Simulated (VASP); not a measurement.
# Cs: single point with PBEsol

Crystal: Cs.

```
CELL_PARAMETERS angstrom
5.56631 0.00000 0.00000
-2.78315 4.82056 0.00000
0.00000 0.00000 9.25848
ATOMIC_POSITIONS crystal
Cs 0.33333 0.66667 0.25000
Cs 0.66667 0.33333 0.75000
```

This isn't the form of Cs at room conditions, which is bcc.

- Program: VASP 6.6.1
- Task: single point
- Functional: PBEsol
- Potentials or basis: VASP PAW PBE potentials, release 64 (Cs_sv)
- Cutoff: 500 eV
- k mesh: 3 × 3 × 2
- Occupations: methfessel-paxton, width 0.1 eV
- Spin: no spin polarisation
- Dipole correction: no
- Further INCAR settings: ALGO = Normal; EDIFF = 1e-06; NBANDS = 16

```yaml
Pressure: -0.2 GPa
Band_gap_on_the_k_mesh: zero (bands 9 and 10 overlap by 1.85 eV)
```

Stress tensor (GPa, compression positive):
```
-0.19  0.00  0.00
 0.00 -0.19  0.00
 0.00  0.00 -0.33
```

Levels at points of the mesh, in eV from the Fermi level:
```tsv
k point	band 7	band 8	band 9	band 10	band 11	band 12
(0.00, 0.00, 0.00)	-10.39	-10.39	-1.37	0.19	0.89	2.56
(0.00, 0.00, 0.50)	-10.40	-10.40	-0.81	-0.81	1.81	1.81
```

It took 21 s on 1 thread of Intel(R) Xeon(R) Processor (Emerald Rapids), on a shared host, peak memory 0.32 GiB.

Caveat: the k points lie up to 0.43 Å⁻¹ apart, too coarse for converged energies and pressures of a metal; the PAW data sets were made with another functional, which shifts forces and pressure a little; spin-orbit coupling is left out, which moves the levels of the heavy elements.
